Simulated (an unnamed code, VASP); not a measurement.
**Si in VASP and in the unnamed code**

```
Si
1.0
     0.00000    5.43000    5.43000
     5.43000    0.00000    5.43000
     5.43000    5.43000    0.00000
Si
17
Direct
  0.99629 0.00380 0.00355
  0.12620 0.12528 0.12458
  0.99662 0.00349 0.49691
  0.12266 0.13105 0.62343
  0.99680 0.49746 0.00299
  0.12265 0.62373 0.13090
  0.99966 0.50029 0.50016
  0.12292 0.62346 0.62300
  0.49975 0.00039 0.00003
  0.62381 0.12528 0.12468
  0.50278 0.00342 0.49701
  0.62412 0.12517 0.62638
  0.50265 0.49746 0.00302
  0.62428 0.62666 0.12464
  0.50280 0.49732 0.49695
  0.63039 0.62344 0.62310
  0.24951 0.75059 0.75014
```

Alike in both runs: functional LDA; k mesh 2 × 2 × 2; occupations fermi-dirac, width 0.02 eV; no spin polarisation.

The unnamed code relaxed the structure, and its values are those at the end. VASP's run is a single point on that final structure, the one shown.

```csv
,VASP,unnamed code
version,VASP 6.6.1,unnamed code
potentials or method,"VASP PAW LDA potentials, release 64 (Si), cutoff 400 eV","scalar-relativistic, plane waves, PAW"
valence electrons in the cell,68,68
```

VASP gave:

| Quantity | Value |
| --- | --- |
| rms of the force components (eV/Å) | 0.008 |

Problem. What did the unnamed code give for the same quantities?

Solution. rms of the force components (eV/Å): 0.007.

LDA's correlation is that of Perdew and Zunger in VASP and of Perdew and Wang (1992) in the unnamed code.

The k mesh is coarse, so the values compare programs but aren't converged.

Time and hardware:

- unnamed code: 16 s of wall time on 1 thread of an Arm Neoverse V2, started by `dft run input.yaml --threads 1 --pin off --max-ram 3072MiB --backend cpu --events-out ev --progress --plain --runs-dir out`.

Each time is that of a single run on a host shared with other jobs, which can slow it. The unnamed code's time covers its whole relaxation, of 4 steps. The unnamed code was a development build. These times show the scale of the cost.
